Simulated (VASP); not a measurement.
Write the native input for VASP 6.6.1 that does the following.

| Quantity | Value |
| --- | --- |
| Task | single point |
| Functional | PBE |
| Potentials or basis | VASP PAW PBE potentials, release 64 (Ga_d, As) |
| Cutoff | 520 eV |
| k mesh | 22 × 12 × 22 |
| Occupations | gaussian, width 0.15 eV |
| Spin | no spin polarisation |
| Dipole correction | no |
| Further INCAR settings | ALGO = Normal; EDIFF = 1e-06; NBANDS = 16 |

The structure of GaAs lies in POSCAR:

```
GaAs
1.0
    2.6990449059      0.0000000000      0.0000000000
    0.0000000000      5.2858693172      0.0000000000
    0.0000000000      0.0000000000      2.7443774879
Ga As
1 1
Direct
    0.0000000000      0.5000000000      0.8247705927
    0.0000000000      0.0000000000      0.8252294073
```

This cell differs from its parent crystal: strain -0.0300 x Voigt [0, 1, 0, 0, 0, 0].

These files were run (other wordings do the same):

INCAR

```
ALGO = Normal
EDIFF = 1E-6
ENCUT = 520
GGA = PE
ISIF = 2
ISMEAR = 0
LASPH = True
LCHARG = False
LREAL = False
LWAVE = False
NBANDS = 16
NELM = 80
PREC = Accurate
SIGMA = 0.15
```

KPOINTS

```
k-points
0
Gamma
  22 12 22
```

Potentials or basis: VASP PAW PBE potentials, release 64 (Ga_d, As).

Launch:

```console
$ cat potpaw_PBE.64/Ga_d/POTCAR potpaw_PBE.64/As/POTCAR > POTCAR
$ mpirun -np 1 vasp_std > vasp.out
```

It gave:

```json
{"Pressure": "2.2 GPa", "Band gap on the k mesh": "zero (band 9 reaches 10.11 eV, above the bottom of band 10 at 3.66 eV)"}
```

Caveat: the cell differs from its parent crystal (strain -0.0300 x Voigt [0, 1, 0, 0, 0, 0]).

Wall time 5 min on 1 thread of Intel(R) Xeon(R) Platinum 8259CL CPU @ 2.50GHz (Skylake/Cascade Lake) (shared host), peak memory 0.71 GiB.
